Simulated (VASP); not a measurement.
# MoS2 (P-3m1) in VASP: further runs

MoS2 is run at these levels: PBEsol; tasks: single point.

Everything below comes from runs of VASP 6.6.1. Logs are shortened: lines on timing, memory, paths and dates and some standing lists are left out, and cuts for length are marked.

**1. The cell of the first run**

The structure is trigonal, space group P-3m1 (No. 164). The conventional cell has a = 3.184 Å, b = 3.184 Å, c = 6.227 Å, α = 90.00°, β = 90.00°, γ = 120.00°. Within 3.2 Å of Mo (site symmetry -3m) lie 6 S at 2.39 Å and 6 Mo at 3.18 Å. S (site symmetry 3m) has 3 Mo at 2.39 Å and 6 S at 3.18 Å within 3.2 Å.

**2. Single point, PBEsol**

File INCAR:

```
SYSTEM = MoS2
  PREC = Accurate
  ENCUT = 500
  EDIFF = 1E-6
  ISMEAR = -1
  SIGMA = 0.1
  LREAL = .FALSE.
  LASPH = .TRUE.
  NELM = 120
  ALGO = Normal
  ISIF = 2
  LWAVE = .FALSE.
  LCHARG = .TRUE.
  GGA = PS
  LELF = .TRUE.
  LVHAR = .TRUE.
  NBANDS = 20
  GGA_COMPAT = .FALSE.
```

File KPOINTS:

```
regular mesh
0
G
  10 10 5
  0 0 0
```

File POSCAR:

```
MoS2
1.0
    3.1838448269      0.0000000000      0.0000000000
   -1.5919224135      2.7572905030      0.0000000000
    0.0000000000      0.0000000000      6.2271592669
Mo S
1 2
Direct
    0.0000000000      0.0000000000      0.5000000000
    0.3333333333      0.6666666667      0.2553193200
    0.6666666667      0.3333333333      0.7446806800
```

Potentials or basis: VASP PAW PBE potentials, release 64 (Mo_sv, S).

Started as:

```console
$ cat potpaw_PBE.64/Mo_sv/POTCAR potpaw_PBE.64/S/POTCAR > POTCAR
$ mpirun -np 1 vasp_std > vasp.out
```

OUTCAR:

```text
SYSTEM = MoS2
   PREC = Accurate
   ENCUT = 500
   EDIFF = 1E-6
   ISMEAR = -1
   LREAL = .FALSE.
   LASPH = .TRUE.
   NELM = 120
   ISIF = 2
   GGA = PS

 ion  position               nearest neighbor table
   1  0.000  0.000  0.500-   2 2.39   3 2.39   3 2.39   2 2.39   3 2.39   2 2.39
   2  0.333  0.667  0.255-   1 2.39   1 2.39   1 2.39
   3  0.667  0.333  0.745-   1 2.39   1 2.39   1 2.39

  LATTYP: Found a hexagonal cell.
 ALAT       =     3.1838448269
 C/A-ratio  =     1.9558614208

  Lattice vectors:

 A1 = (   3.1838448269,   0.0000000000,   0.0000000000)
 A2 = (  -1.5919224135,   2.7572905030,   0.0000000000)
 A3 = (   0.0000000000,   0.0000000000,   6.2271592669)

Analysis of symmetry for initial positions (statically):
=====================================================================
 Subroutine PRICEL returns:
 Original cell was already a primitive cell.

 Routine SETGRP: Setting up the symmetry group for a
 hexagonal supercell.

 Subroutine GETGRP returns: Found 12 space group operations
 (whereof 12 operations were pure point group operations)
 out of a pool of 24 trial point group operations.

The static configuration has the point symmetry D_3d.

Analysis of symmetry for dynamics (positions and initial velocities):
=====================================================================
 Subroutine PRICEL returns:
 Original cell was already a primitive cell.

 Routine SETGRP: Setting up the symmetry group for a
 hexagonal supercell.

 Subroutine GETGRP returns: Found 12 space group operations
 (whereof 12 operations were pure point group operations)
 out of a pool of 24 trial point group operations.

The dynamic configuration has the point symmetry D_3d.

 Subroutine INISYM returns: Found 12 space group operations
 (whereof 12 operations are pure point group operations),
 and found     1 'primitive' translations

----------------------------------------------------------------------------------------

                                     Primitive cell

  volume of cell :      54.6669

  direct lattice vectors                    reciprocal lattice vectors
     3.183844827  0.000000000  0.000000000     0.314085659  0.181337440  0.000000000
    -1.591922414  2.757290503  0.000000000     0.000000000  0.362674879  0.000000000
     0.000000000  0.000000000  6.227159267     0.000000000  0.000000000  0.160586867

  length of vectors
     3.183844827  3.183844828  6.227159267     0.362674879  0.362674879  0.160586867

  position of ions in fractional coordinates (direct lattice)
     0.000000000  0.000000000  0.500000000
     0.333333333  0.666666667  0.255319320
     0.666666667  0.333333333  0.744680680

  ion indices of the primitive-cell ions
   primitive index   ion index
                 1           1
                 2           2
                 3           3

----------------------------------------------------------------------------------------

 KPOINTS: regular mesh

Automatic generation of k-mesh.
 Grid dimensions read from file:
 generate k-points for:   10   10    5

 Generating k-lattice:

  Cartesian coordinates                     Fractional coordinates (reciprocal lattice)
     0.031408566  0.018133744  0.000000000     0.100000000  0.000000000  0.000000000
     0.000000000  0.036267488  0.000000000     0.000000000  0.100000000  0.000000000
     0.000000000  0.000000000  0.032117373     0.000000000  0.000000000  0.200000000

  Length of vectors
     0.036267488  0.036267488  0.032117373

  Shift w.r.t. Gamma in fractional coordinates (k-lattice)
     0.000000000  0.000000000  0.000000000

 Subroutine IBZKPT returns following result:
 ===========================================

 Found     58 irreducible k-points:

 Following reciprocal coordinates:
            Coordinates               Weight
  0.000000  0.000000  0.000000      1.000000
  0.100000  0.000000  0.000000      6.000000
  0.200000  0.000000  0.000000      6.000000
  0.300000  0.000000  0.000000      6.000000
  0.400000  0.000000  0.000000      6.000000
  0.500000  0.000000  0.000000      3.000000
[... 16 lines left out ...]
  0.000000  0.400000  0.200000      6.000000
  0.500000  0.000000  0.200000      6.000000
 [... further k-points ...]
   k-points           NKPTS =     58   k-points in BZ     NKDIM =     58   number of bands    NBANDS=     20
   number of dos      NEDOS =    301   number of ions     NIONS =      3
   total plane-waves  NPLWV =  27648
   dimension x,y,z NGX =    24 NGY =   24 NGZ =   48
   dimension x,y,z NGXF=    48 NGYF=   48 NGZF=   96
   ions per type =               1   2
   NGX,Y,Z   is equivalent  to a cutoff of  12.53, 12.53, 12.81 a.u.
   NGXF,Y,Z  is equivalent  to a cutoff of  25.06, 25.06, 25.63 a.u.
 SYSTEM =  MoS2
   PREC   = accura    normal or accurate (medium, high low for compatibility)
   ISTART =      0    job   : 0-new  1-cont  2-samecut
   ICHARG =      2    charge: 1-file 2-atom 10-const
   ISPIN  =      1    spin polarized calculation?
   LNONCOLLINEAR =      F non collinear calculations
   LSORBIT =      F    spin-orbit coupling
   LASPH  =      T    aspherical Exc in radial PAW
   ENCUT  =  500.0 eV  36.75 Ry    6.06 a.u.   5.80  5.80 11.35*2*pi/ulx,y,z
   NELM   =    120;   NELMIN=  2; NELMDL= -5     # of ELM steps
   EDIFF  = 0.1E-05   stopping-criterion for ELM
   LREAL  =      F    real-space projection
   EDIFFG = 0.1E-04   stopping-criterion for IOM
   NSW    =      0    number of steps for IOM
   IBRION =     -1    ionic relax: 0-MD 1-quasi-New 2-CG
   NFREE  =      0    steps in history (QN), initial steepest desc. (CG)
   ISIF   =      2    stress and relaxation
   ISYM   =      2    0-nonsym 1-usesym 2-fastsym
   POTIM  = 0.5000    time-step for ionic-motion
   TEBEG  =    0.0;   TEEND  =   0.0 temperature during run
   PSTRESS=    0.0 pullay stress
   NELECT =      26.0000    total number of electrons
   NUPDOWN=      -1.0000    fix difference up-down
   EMIN   =  10.00;   EMAX   =-10.00  energy-range for DOS
   EFERMI =   0.00;   METHOD = LEGACY
   ISMEAR =    -1;   SIGMA  =   0.10  broadening in eV -4-tet -1-fermi 0-gaus
   EFERMI_NEDOS =   21; number of points for ismear=-14 and -15
   IALGO  =     38    algorithm
   IMIX   =      4    mixing-type and parameters
     AMIX     =   0.40;   BMIX     =  1.00
     AMIX_MAG =   1.60;   BMIX_MAG =  1.00
  volume/ion in A,a.u.               =      18.22       122.97
  Fermi-wavevector in a.u.,A,eV,Ry     =   1.277883  2.414849 22.218115  1.632985
  Thomas-Fermi vector in A             =   2.410457
   LORBIT       =      0    0 simple, 1 ext, 2 COOP (PROOUT), +10 PAW based schemes
   GGA     = PS    functional components
   LHFCALC =     F    Hartree Fock is set to
   AEXX    =    0.0000 exact exchange contribution
   IVDW    =     0    specifies the selected vdW correction
   LEPSILON=     F    determine dielectric tensor
   LRPA    =     F    only Hartree local field effects (RPA)
 non-spin polarized calculation
  energy-cutoff  :      500.00
  volume of cell :       54.67
 maximum number of plane-waves:      1408
 NGX is ok and might be reduce to    24

 number of electron      25.9999998 magnetization

 Free energy of the ion-electron system (eV)
  ---------------------------------------------------
  ext. energy  EPLUGINS =         0.00000000
  ---------------------------------------------------
  free energy    TOTEN  =       -22.59624866 eV

  energy without entropy =      -22.55789839  energy(sigma->0) =      -22.57707353

 E-fermi :   7.3668     XC(G=0): -10.8241

 val. band max:        7.3230272712   @ k =   0.1000   0.0000   0.0000
 cond. band min:       7.3730555075   @ k =   0.2000   0.2000   0.4000
 fundamental gap:      0.0500282363
 Fermi energy:         7.3668180132

 k-point     1 :       0.0000    0.0000    0.0000
  band No.  band energies     occupation
      1     -54.3184      2.00000
      2     -28.4233      2.00000
      3     -28.3482      2.00000
      4     -28.3482      2.00000
      5      -7.7389      2.00000
      6      -6.1490      2.00000
[... 12 lines left out ...]
     19      13.7850      0.00000
     20      16.9202      0.00000

 k-point     2 :       0.1000    0.0000    0.0000
  band No.  band energies     occupation
      1     -54.3147      2.00000
      2     -28.4158      2.00000
      3     -28.3859      2.00000
      4     -28.3568      2.00000
      5      -7.5771      2.00000
      6      -6.1189      2.00000
[... 12 lines left out ...]
     19      14.2957      0.00000
     20      16.4803      0.00000

 k-point     3 :       0.2000    0.0000    0.0000
  band No.  band energies     occupation
      1     -54.3051      2.00000
      2     -28.4837      2.00000
      3     -28.3960      2.00000
      4     -28.3791      2.00000
      5      -7.1269      2.00000
      6      -6.0350      2.00000
[... 12 lines left out ...]
     19      15.2122      0.00000
     20      16.2183      0.00000

 k-point     4 :       0.3000    0.0000    0.0000
  band No.  band energies     occupation
      1     -54.2931      2.00000
      2     -28.6024      2.00000
      3     -28.4066      2.00000
      4     -28.3715      2.00000
      5      -6.5212      2.00000
      6      -5.8890      2.00000
[... 12 lines left out ...]
     19      14.6545      0.00000
     20      15.3594      0.00000

 k-point     5 :       0.4000    0.0000    0.0000
  band No.  band energies     occupation
      1     -54.2834      2.00000
      2     -28.6969      2.00000
      3     -28.4287      2.00000
      4     -28.3516      2.00000
      5      -6.1270      2.00000
      6      -5.5442      2.00000
[... 12 lines left out ...]
     19      14.2072      0.00000
     20      15.2779      0.00000
[... 353 lines left out ...]
      6      -5.9979      2.00000
[... 12 lines left out ...]
     19      15.1342      0.00000
     20      15.2369      0.00000

 k-point    22 :       0.4000    0.0000    0.2000
  band No.  band energies     occupation
      1     -54.2834      2.00000
      2     -28.6969      2.00000
      3     -28.4287      2.00000
      4     -28.3516      2.00000
      5      -6.1851      2.00000
      6      -5.4610      2.00000
[... 12 lines left out ...]
     19      13.7000      0.00000
     20      16.2155      0.00000

 k-point    23 :       0.0000    0.4000    0.2000
  band No.  band energies     occupation
      1     -54.2834      2.00000
      2     -28.6969      2.00000
      3     -28.4287      2.00000
      4     -28.3516      2.00000
      5      -6.0912      2.00000
      6      -5.5907      2.00000
[... 12 lines left out ...]
     19      14.0169      0.00000
     20      15.0655      0.00000

 k-point    24 :       0.5000    0.0000    0.2000
  band No.  band energies     occupation
      1     -54.2797      2.00000
      2     -28.7326      2.00000
      3     -28.4371      2.00000
      4     -28.3440      2.00000
      5      -6.0743      2.00000
      6      -5.2472      2.00000
[... 12 lines left out ...]
     19      13.8869      0.00000
     20      15.0985      0.00000

 [... further k-points ...]

------------------------ aborting loop because EDIFF is reached ----------------------------------------

  FORCE on cell =-STRESS in cart. coord.  units (eV):
  Direction    XX          YY          ZZ          XY          YZ          ZX
  --------------------------------------------------------------------------------------
  -------------------------------------------------------------------------------------
  Total        0.2823803      0.2823803      1.8591234     -0.0000000     -0.0000000     -0.0000000
  in kB        8.2760028      8.2760028     54.4871885     -0.0000000     -0.0000000     -0.0000000
  external PRESSURE =      23.6797313 kB  Pullay stress =       0.0000000 kB

 VOLUME and BASIS-vectors are now :
 -----------------------------------------------------------------------------
  energy-cutoff  :      500.00
  volume of cell :       54.67
      direct lattice vectors                 reciprocal lattice vectors
     3.183844827  0.000000000  0.000000000     0.314085659  0.181337440  0.000000000
    -1.591922414  2.757290503  0.000000000     0.000000000  0.362674879  0.000000000
     0.000000000  0.000000000  6.227159267     0.000000000  0.000000000  0.160586867

 POSITION                                       TOTAL-FORCE (eV/Angst)
 -----------------------------------------------------------------------------------
      0.00000      0.00000      3.11358        -0.000000      0.000000      0.000000
     -0.00000      1.83819      1.58991        -0.000000      0.000000     -0.704459
      1.59192      0.91910      4.63725         0.000000     -0.000000      0.704459
 -----------------------------------------------------------------------------------
    total drift:                                0.000000     -0.000000      0.000000

  FREE ENERGIE OF THE ION-ELECTRON SYSTEM (eV)
  ---------------------------------------------------
  free  energy   TOTEN  =       -22.5962486594 eV

  energy  without entropy=      -22.5578983932  energy(sigma->0) =      -22.57707353
```

It took 46 s on 1 thread of Intel Xeon 8481C, shared host; peak memory 0.2 GiB.

Results:

```yaml
Free_energy: -22.5962 eV
Pressure: 2.4 GPa
Largest_force: 0.704 eV/Å
Band_gap_on_the_k_mesh: zero (bands 13 and 14 overlap by 0.76 eV)
```

Forces on the atoms (eV/Å):
```
Mo   0.000  0.000  0.000
S    0.000  0.000 -0.704
S    0.000  0.000  0.704
```

Caveat: the PAW data sets were made with another functional, which shifts forces and pressure a little; this functional lacks dispersion, which binds layers or chains, so the pressure and a relaxed spacing across them are unreliable.

**3. Single point, PBEsol**

This run uses another cell than the first one, of 18.60 Å³/atom.

File INCAR:

```
SYSTEM = MoS2
PREC = Accurate ; ENCUT = 500
EDIFF = 1E-6 ; ISMEAR = -1
SIGMA = 0.1 ; LREAL = .False.
LASPH = .True. ; NELM = 120
ALGO = Normal ; ISIF = 2
LWAVE = .False. ; LCHARG = .True.
GGA = PS ; LELF = .True.
LVHAR = .True. ; NBANDS = 20
GGA_COMPAT = .False.
```

File KPOINTS:

```
regular mesh
0
Gamma
  10 10 5
  0 0 0
```

File POSCAR:

```
MoS2
1.0
    3.2058030714      0.0000000000      0.0000000000
   -1.6029015357      2.7763069005      0.0000000000
    0.0000000000      0.0000000000      6.2701065500
Mo S
1 2
Direct
    0.0000000000      0.0000000000      0.5000000000
    0.3333333333      0.6666666667      0.2553193200
    0.6666666667      0.3333333333      0.7446806800
```

Potentials or basis: VASP PAW PBE potentials, release 64 (Mo_sv, S).

Started as:

```console
$ cat potpaw_PBE.64/Mo_sv/POTCAR potpaw_PBE.64/S/POTCAR > POTCAR
$ mpirun -np 1 vasp_std > vasp.out
```

Wall time 36 s (1 thread of Intel Xeon 8481C, shared host); peak memory 0.2 GiB.

The run converged. Its results:

* Free energy: -22.6027 eV
* Pressure: -0.6 GPa
* Largest force: 0.350 eV/Å
* Band gap on the k mesh: zero (bands 13 and 14 overlap by 0.76 eV)

Forces on the atoms (eV/Å):
```
Mo   0.000  0.000  0.000
S    0.000  0.000 -0.350
S    0.000  0.000  0.350
```

Stress tensor (GPa, compression positive):
```
-2.01  0.00  0.00
 0.00 -2.01  0.00
 0.00  0.00  2.16
```

Levels at points of the mesh, in eV from the Fermi level:
| k point | band 11 | band 12 | band 13 | band 14 | band 15 | band 16 |
| --- | --- | --- | --- | --- | --- | --- |
| (0.00, 0.00, 0.00) | -1.15 | -1.00 | -1.00 | -0.29 | -0.29 | 3.29 |
| (0.50, 0.00, 0.00) | -3.25 | -1.78 | -1.78 | 0.97 | 1.75 | 3.74 |

Caveat: the PAW data sets were made with another functional, which shifts forces and pressure a little; this functional lacks dispersion, which binds layers or chains, so the pressure and a relaxed spacing across them are unreliable.

(Continued in part 2 of 2.)

The gap in the log of VASP goes by the Fermi energy; the results here count the filled bands.